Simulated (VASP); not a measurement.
**Te2Mo: single point with LDA**

Te2Mo, a slab with vacuum:

```xyz
6
Lattice="6.3616 0.0000 0.0000 0.0000 3.4804 0.0000 -0.0857 0.0000 36.1759" Properties=species:S:1:pos:R:3 pbc="T T T"
Te    0.4655    2.6103   16.0430
Te    5.8104    0.8701   20.1329
Te    3.5915    0.8701   16.6155
Te    2.6844    2.6103   19.5604
Mo    5.1649    2.6103   18.1796
Mo    1.1110    0.8701   17.9963
```

| Quantity | Value |
| --- | --- |
| Program | VASP 6.6.1 |
| Task | single point |
| Functional | LDA |
| Potentials or basis | VASP PAW LDA potentials, release 64 (Te, Mo_sv) |
| Cutoff | 520 eV |
| k mesh | 6 × 10 × 1 |
| Occupations | methfessel-paxton, width 0.02 eV |
| Spin | no spin polarisation |

```yaml
Largest_force: 0.431 eV/Å
Band_gap_on_the_k_mesh: zero (bands 26 and 27 overlap by 0.16 eV)
```

Forces on the atoms (eV/Å):
```
Te  -0.004  0.000  0.431
Te   0.004  0.000 -0.431
Te  -0.033  0.000  0.339
Te   0.033  0.000 -0.339
Mo   0.151  0.000  0.124
Mo  -0.151  0.000 -0.124
```

Levels at points of the mesh, in eV from the Fermi level:
```
           k point  band 23  band 24  band 25  band 26  band 27  band 28  band 29  band 30
(0.00, 0.00, 0.00)    -0.96    -0.62    -0.32     0.14     0.60     1.05     1.68     2.08
(0.50, 0.00, 0.00)    -1.26    -0.81    -0.80    -0.68     0.06     1.04     1.43     1.76
(0.00, 0.50, 0.00)    -1.61    -1.61    -1.40    -1.40     1.13     1.13     1.40     1.40
(0.50, 0.50, 0.00)    -1.72    -1.72    -0.85    -0.85     1.04     1.04     1.87     1.87
```

Wall time 9.7 min on 1 thread of Intel(R) Xeon(R) 6975P-C (Granite Rapids), on a shared host, peak memory 0.92 GiB.

Caveat: there is no dipole correction, which matters where the two faces differ; spin-orbit coupling is left out, which moves the levels of the heavy elements.
